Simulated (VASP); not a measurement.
Runs of VASP 6.6.1 on Mo. The structure is that of space group Im-3m (No. 229), or close to it. The cells are those of the table. 

| task | level | potentials or basis | cell | cutoff (eV) | gap on the mesh (eV) | pressure (GPa) |
| --- | --- | --- | --- | --- | --- | --- |
| electric field gradients | LDA | VASP PAW LDA potentials, release 64 (Mo_sv) | a = 2.700 Å, angles 109.5°, 1 atom | 400 | none | -1.3 |
| single point | PBEsol | VASP PAW PBE potentials, release 64 (Mo_sv) | a = 2.737 Å, angles 109.5°, 1 atom | 500 | none | (b) |
| electric field gradients | LDA | VASP PAW LDA potentials, release 64 (Mo_sv) | a = 2.737 Å, angles 109.5°, 1 atom | 400 | none | -12.1 |
| single point | PBE | VASP PAW PBE potentials, release 64 (Mo_sv) | a = 2.737 Å, angles 109.5°, 1 atom | 500 | none | 0.5 |
| single point | r2SCAN | VASP PAW PBE potentials, release 64 (Mo_sv) | a = 2.773 Å, angles 109.5°, 1 atom | 550 | none | (a) |
| single point | LDA | VASP PAW LDA potentials, release 64 (Mo_sv) | a = 2.700 Å, angles 109.5°, 1 atom | 500 | none | -0.6 |
| electric field gradients | PBEsol | VASP PAW PBE potentials, release 64 (Mo_sv) | a = 2.737 Å, angles 109.5°, 1 atom | 400 | none | -8.2 |

Alike in all rows: no spin polarisation; k mesh 16 × 16 × 16; smearing fermi-dirac 0.03 eV.

Problem. Fill in the values left out.

Solution. (a) -11.2; (b) -7.3.

Caveats: the cell stands under tension (at least some runs); the PAW data sets were made with another functional, which shifts forces and pressure a little (at least some runs).

A k mesh can miss the band edges, and the runs leave out spin-orbit coupling on Mo.

A gap of «none» marks levels without a gap at the run's occupations.

Cost: 6 timed runs behind this took 6.6 to 35 s of wall time each (median 7.4 s), on one MPI rank of Intel Xeon 6975P-C (Granite Rapids). Of these: PBE single point, 7.6 s; PBEsol single point, 7.7 s; r2SCAN single point, 35 s. Launch command: `mpirun -np 1 vasp_std > vasp.out`. The times give a sense of scale, and aren't a controlled comparison. The hosts were shared, so the times are rough.
